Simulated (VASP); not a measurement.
# ZrMo3 (Pm-3n) in VASP: single point with r2SCAN

Aim: the single point of ZrMo3 with r2SCAN.

Everything below comes from runs of VASP 6.6.1. Logs are shortened: lines on timing, memory, paths and dates and some standing lists are left out, and cuts for length are marked.

## Step 1: The cell of the first run

The structure is cubic, space group Pm-3n (No. 223). Conventional cell: a = 5.176 Å, b = 5.176 Å, c = 5.176 Å, α = 90.00°, β = 90.00°, γ = 90.00°. Within 3.8 Å of Zr (site symmetry m-3) lie 12 Mo at 2.89 Å. Within 3.4 Å of Mo (site symmetry -4m2) lie 10 Mo at 2.59 to 3.17 Å and 4 Zr at 2.89 Å.

## Step 2: Single point, r2SCAN

POSCAR reads:

```
ZrMo3
1.0
    5.1755559645      0.0000000000      0.0000000000
    0.0000000000      5.1755559645      0.0000000000
    0.0000000000      0.0000000000      5.1755559645
Zr Mo
2 6
Direct
    0.0000000000      0.0000000000      0.0000000000
    0.5000000000      0.5000000000      0.5000000000
    0.2500000000      0.0000000000      0.5000000000
    0.5000000000      0.7500000000      0.0000000000
    0.7500000000      0.0000000000      0.5000000000
    0.5000000000      0.2500000000      0.0000000000
    0.0000000000      0.5000000000      0.7500000000
    0.0000000000      0.5000000000      0.2500000000
```

INCAR.step1 reads:

```
SYSTEM = ZrMo3
  PREC = Accurate
  ENCUT = 520
  ISMEAR = 0
  SIGMA = 0.1
  LREAL = .FALSE.
  LASPH = .TRUE.
  NELM = 60
  NBANDS = 64
  GGA = PE
  ALGO = Normal
  EDIFF = 1E-4
  LWAVE = .TRUE.
  LCHARG = .FALSE.
```

INCAR.step2 reads:

```
SYSTEM = ZrMo3
  PREC = Accurate
  ENCUT = 520
  EDIFF = 1E-6
  ISMEAR = 0
  SIGMA = 0.1
  LREAL = .FALSE.
  LASPH = .TRUE.
  NELM = 60
  ALGO = Normal
  ISIF = 2
  LWAVE = .FALSE.
  LCHARG = .FALSE.
  METAGGA = R2SCAN
  LMIXTAU = .TRUE.
  NBANDS = 64
  ISTART = 1
```

KPOINTS reads:

```
Automatic mesh
0
G
  8 8 8
  0 0 0
```

Potentials or basis: VASP PAW PBE potentials, release 64 (Zr_sv, Mo_sv).

Run with:

```bash
$ cat potpaw_PBE.64/Zr_sv/POTCAR potpaw_PBE.64/Mo_sv/POTCAR > POTCAR
$ cp INCAR.step1 INCAR
$ mpirun -np 1 vasp_std > vasp.out
$ cp INCAR.step2 INCAR
$ mpirun -np 1 vasp_std > vasp.out
```

OUTCAR:

```text
SYSTEM = ZrMo3
   PREC = Accurate
   ENCUT = 520
   EDIFF = 1E-6
   ISMEAR = 0
   LREAL = .FALSE.
   LASPH = .TRUE.
   NELM = 60
   ISIF = 2
   METAGGA = R2SCAN
   ISTART = 1

 ion  position               nearest neighbor table
   1  0.000  0.000  0.000-   3 2.89   4 2.89   5 2.89   6 2.89   7 2.89   8 2.89   3 2.89   5 2.89
                             7 2.89   8 2.89   4 2.89   6 2.89
   2  0.500  0.500  0.500-   3 2.89   4 2.89   5 2.89   6 2.89   7 2.89   8 2.89   4 2.89   6 2.89
                             3 2.89   5 2.89   7 2.89   8 2.89
   3  0.250  0.000  0.500-   5 2.59   5 2.59   1 2.89   1 2.89   2 2.89   2 2.89   8 3.17   4 3.17
                             4 3.17   6 3.17   6 3.17   7 3.17   8 3.17   7 3.17
   4  0.500  0.750  0.000-   6 2.59   6 2.59   1 2.89   2 2.89   2 2.89   1 2.89   8 3.17   5 3.17
                             3 3.17   5 3.17   3 3.17   7 3.17   7 3.17   8 3.17
   5  0.750  0.000  0.500-   3 2.59   3 2.59   1 2.89   1 2.89   2 2.89   2 2.89   8 3.17   4 3.17
                             4 3.17   6 3.17   6 3.17   7 3.17   8 3.17   7 3.17
   6  0.500  0.250  0.000-   4 2.59   4 2.59   1 2.89   2 2.89   2 2.89   1 2.89   8 3.17   3 3.17
                             3 3.17   5 3.17   5 3.17   7 3.17   7 3.17   8 3.17
   7  0.000  0.500  0.750-   8 2.59   8 2.59   1 2.89   2 2.89   1 2.89   2 2.89   3 3.17   4 3.17
                             5 3.17   3 3.17   5 3.17   6 3.17   4 3.17   6 3.17
   8  0.000  0.500  0.250-   7 2.59   7 2.59   1 2.89   2 2.89   1 2.89   2 2.89   3 3.17   4 3.17
                             5 3.17   3 3.17   5 3.17   6 3.17   4 3.17   6 3.17

  LATTYP: Found a simple cubic cell.
 ALAT       =     5.1755559645

  Lattice vectors:

 A1 = (   5.1755559645,   0.0000000000,   0.0000000000)
 A2 = (   0.0000000000,   5.1755559645,   0.0000000000)
 A3 = (   0.0000000000,   0.0000000000,   5.1755559645)

Analysis of symmetry for initial positions (statically):
=====================================================================
 Subroutine PRICEL returns:
 Original cell was already a primitive cell.

 Routine SETGRP: Setting up the symmetry group for a
 simple cubic supercell.

 Subroutine GETGRP returns: Found 48 space group operations
 (whereof 24 operations were pure point group operations)
 out of a pool of 48 trial point group operations.

The static configuration has the point symmetry T_h .
 The point group associated with its full space group is O_h .

Analysis of symmetry for dynamics (positions and initial velocities):
=====================================================================
 Subroutine PRICEL returns:
 Original cell was already a primitive cell.

 Routine SETGRP: Setting up the symmetry group for a
 simple cubic supercell.

 Subroutine GETGRP returns: Found 48 space group operations
 (whereof 24 operations were pure point group operations)
 out of a pool of 48 trial point group operations.

The dynamic configuration has the point symmetry T_h .
 The point group associated with its full space group is O_h .

 Subroutine INISYM returns: Found 48 space group operations
 (whereof 24 operations are pure point group operations),
 and found     1 'primitive' translations

----------------------------------------------------------------------------------------

                                     Primitive cell

  volume of cell :     138.6344

  direct lattice vectors                    reciprocal lattice vectors
     5.175555964  0.000000000  0.000000000     0.193215957  0.000000000  0.000000000
     0.000000000  5.175555964  0.000000000     0.000000000  0.193215957  0.000000000
     0.000000000  0.000000000  5.175555964     0.000000000  0.000000000  0.193215957

  length of vectors
     5.175555964  5.175555964  5.175555964     0.193215957  0.193215957  0.193215957

  position of ions in fractional coordinates (direct lattice)
     0.000000000  0.000000000  0.000000000
     0.500000000  0.500000000  0.500000000
     0.250000000  0.000000000  0.500000000
     0.500000000  0.750000000  0.000000000
     0.750000000  0.000000000  0.500000000
     0.500000000  0.250000000  0.000000000
     0.000000000  0.500000000  0.750000000
     0.000000000  0.500000000  0.250000000

  ion indices of the primitive-cell ions
   primitive index   ion index
                 1           1
                 2           2
                 3           3
                 4           4
                 5           5
                 6           6
                 7           7
                 8           8

----------------------------------------------------------------------------------------

 KPOINTS: Automatic mesh

Automatic generation of k-mesh.
 Grid dimensions read from file:
 generate k-points for:    8    8    8

 Generating k-lattice:

  Cartesian coordinates                     Fractional coordinates (reciprocal lattice)
     0.024151995  0.000000000  0.000000000     0.125000000  0.000000000  0.000000000
     0.000000000  0.024151995  0.000000000     0.000000000  0.125000000  0.000000000
     0.000000000  0.000000000  0.024151995     0.000000000  0.000000000  0.125000000

  Length of vectors
     0.024151995  0.024151995  0.024151995

  Shift w.r.t. Gamma in fractional coordinates (k-lattice)
     0.000000000  0.000000000  0.000000000

 Subroutine IBZKPT returns following result:
 ===========================================

 Found     35 irreducible k-points:

 Following reciprocal coordinates:
            Coordinates               Weight
  0.000000  0.000000  0.000000      1.000000
  0.125000  0.000000  0.000000      6.000000
  0.250000  0.000000  0.000000      6.000000
  0.375000  0.000000  0.000000      6.000000
  0.500000  0.000000  0.000000      3.000000
  0.125000  0.125000  0.000000     12.000000
[... 16 lines left out ...]
  0.375000  0.375000  0.125000     24.000000
  0.500000  0.375000  0.125000     24.000000
 [... further k-points ...]
   k-points           NKPTS =     35   k-points in BZ     NKDIM =     35   number of bands    NBANDS=     64
   number of dos      NEDOS =    301   number of ions     NIONS =      8
   total plane-waves  NPLWV =  64000
   dimension x,y,z NGX =    40 NGY =   40 NGZ =   40
   dimension x,y,z NGXF=    80 NGYF=   80 NGZF=   80
   ions per type =               2   6
   NGX,Y,Z   is equivalent  to a cutoff of  12.85, 12.85, 12.85 a.u.
   NGXF,Y,Z  is equivalent  to a cutoff of  25.70, 25.70, 25.70 a.u.
 SYSTEM =  ZrMo3
   PREC   = accura    normal or accurate (medium, high low for compatibility)
   ISTART =      1    job   : 0-new  1-cont  2-samecut
   ICHARG =      0    charge: 1-file 2-atom 10-const
   ISPIN  =      1    spin polarized calculation?
   LNONCOLLINEAR =      F non collinear calculations
   LSORBIT =      F    spin-orbit coupling
   LASPH  =      T    aspherical Exc in radial PAW
   ENCUT  =  520.0 eV  38.22 Ry    6.18 a.u.   9.62  9.62  9.62*2*pi/ulx,y,z
   NELM   =     60;   NELMIN=  2; NELMDL=  0     # of ELM steps
   EDIFF  = 0.1E-05   stopping-criterion for ELM
   LREAL  =      F    real-space projection
   EDIFFG = 0.1E-04   stopping-criterion for IOM
   NSW    =      0    number of steps for IOM
   IBRION =     -1    ionic relax: 0-MD 1-quasi-New 2-CG
   NFREE  =      0    steps in history (QN), initial steepest desc. (CG)
   ISIF   =      2    stress and relaxation
   ISYM   =      2    0-nonsym 1-usesym 2-fastsym
   POTIM  = 0.5000    time-step for ionic-motion
   TEBEG  =    0.0;   TEEND  =   0.0 temperature during run
   PSTRESS=    0.0 pullay stress
   NELECT =     108.0000    total number of electrons
   NUPDOWN=      -1.0000    fix difference up-down
   EMIN   =  10.00;   EMAX   =-10.00  energy-range for DOS
   EFERMI =   0.00;   METHOD = LEGACY
   ISMEAR =     0;   SIGMA  =   0.10  broadening in eV -4-tet -1-fermi 0-gaus
   EFERMI_NEDOS =   21; number of points for ismear=-14 and -15
   IALGO  =     38    algorithm
   IMIX   =      4    mixing-type and parameters
     AMIX     =   0.40;   BMIX     =  1.00
     AMIX_MAG =   1.60;   BMIX_MAG =  1.00
  volume/ion in A,a.u.               =      17.33       116.94
  Fermi-wavevector in a.u.,A,eV,Ry     =   1.506349  2.846588 30.872827  2.269089
  Thomas-Fermi vector in A             =   2.617079
   LORBIT       =      0    0 simple, 1 ext, 2 COOP (PROOUT), +10 PAW based schemes
   METAGGA = R2SCAN    functional components
   LHFCALC =     F    Hartree Fock is set to
   AEXX    =    0.0000 exact exchange contribution
   IVDW    =     0    specifies the selected vdW correction
   LEPSILON=     F    determine dielectric tensor
   LRPA    =     F    only Hartree local field effects (RPA)
 non-spin polarized calculation
 Gauss-broadening in eV      SIGMA  =   0.10
  energy-cutoff  :      520.00
  volume of cell :      138.63
 maximum number of plane-waves:      3783
 NGX is ok and might be reduce to    40

 number of electron     107.9999962 magnetization

 Free energy of the ion-electron system (eV)
  ---------------------------------------------------
  ext. energy  EPLUGINS =         0.00000000
  ---------------------------------------------------
  free energy    TOTEN  =      -200.03519796 eV

  energy without entropy =     -199.99439462  energy(sigma->0) =     -200.01479629

 E-fermi :  11.0863     XC(G=0): -13.8443

 val. band max:       11.0744512963   @ k =   0.2500   0.2500   0.0000
 cond. band min:      11.0887658389   @ k =   0.3750   0.1250   0.0000
 fundamental gap:      0.0143145426
 Fermi energy:        11.0862676306

 k-point     1 :       0.0000    0.0000    0.0000
  band No.  band energies     occupation
      1     -51.6009      2.00000
      2     -51.5374      2.00000
      3     -51.5374      2.00000
      4     -51.3351      2.00000
      5     -51.3351      2.00000
      6     -51.3351      2.00000
[... 56 lines left out ...]
     63      13.0558      0.00000
     64      13.5342      0.00000

 k-point     2 :       0.1250    0.0000    0.0000
  band No.  band energies     occupation
      1     -51.5967      2.00000
      2     -51.5392      2.00000
      3     -51.5317      2.00000
      4     -51.3436      2.00000
      5     -51.3350      2.00000
      6     -51.3350      2.00000
[... 1530 lines left out ...]
     63      13.5554      0.00000
     64      13.6975      0.00000

 [... further k-points ...]

------------------------ aborting loop because EDIFF is reached ----------------------------------------

  FORCE on cell =-STRESS in cart. coord.  units (eV):
  Direction    XX          YY          ZZ          XY          YZ          ZX
  --------------------------------------------------------------------------------------
  -------------------------------------------------------------------------------------
  Total        0.4837350      0.4837350      0.4837350      0.0000000     -0.0000000      0.0000000
  in kB        5.5904543      5.5904543      5.5904543      0.0000000     -0.0000000      0.0000000
  external PRESSURE =       5.5904543 kB  Pullay stress =       0.0000000 kB

 VOLUME and BASIS-vectors are now :
 -----------------------------------------------------------------------------
  energy-cutoff  :      520.00
  volume of cell :      138.63
      direct lattice vectors                 reciprocal lattice vectors
     5.175555964  0.000000000  0.000000000     0.193215957  0.000000000  0.000000000
     0.000000000  5.175555964  0.000000000     0.000000000  0.193215957  0.000000000
     0.000000000  0.000000000  5.175555964     0.000000000  0.000000000  0.193215957

 POSITION                                       TOTAL-FORCE (eV/Angst)
 -----------------------------------------------------------------------------------
      0.00000      0.00000      0.00000        -0.000000      0.000000      0.000000
      2.58778      2.58778      2.58778        -0.000000      0.000000      0.000000
      1.29389      0.00000      2.58778         0.000000      0.000000      0.000000
      2.58778      3.88167      0.00000         0.000000      0.000000     -0.000000
      3.88167      0.00000      2.58778        -0.000000     -0.000000     -0.000000
      2.58778      1.29389      0.00000        -0.000000     -0.000000     -0.000000
      0.00000      2.58778      3.88167         0.000000      0.000000      0.000000
      0.00000      2.58778      1.29389        -0.000000      0.000000     -0.000000
 -----------------------------------------------------------------------------------
    total drift:                                0.000000     -0.000000      0.000000

  FREE ENERGIE OF THE ION-ELECTRON SYSTEM (eV)
  ---------------------------------------------------
  free  energy   TOTEN  =      -200.0351979583 eV

  energy  without entropy=     -199.9943946206  energy(sigma->0) =     -200.01479629
```

Wall time 36 min (1 thread of Intel Xeon 8259CL, shared host); peak memory 0.41 GiB.

What came out:

- Free energy: -200.0352 eV
- Pressure: 0.6 GPa
- Band gap on the k mesh: zero (bands 54 and 55 overlap by 0.87 eV)

Levels at points of the mesh, in eV from the Fermi level:
```
           k point  band 52  band 53  band 54  band 55  band 56  band 57
(0.00, 0.00, 0.00)    -0.77    -0.35    -0.35     1.23     1.23     1.23
(0.50, 0.00, 0.00)    -0.31    -0.12    -0.12     0.37     0.37     0.78
(0.50, 0.50, 0.00)    -0.92    -0.68    -0.68    -0.04     0.24     0.40
(0.50, 0.50, 0.50)    -0.68    -0.68    -0.68    -0.68    -0.68     1.31
```

Caveat: the PAW data sets were made with another functional, which shifts forces and pressure a little.
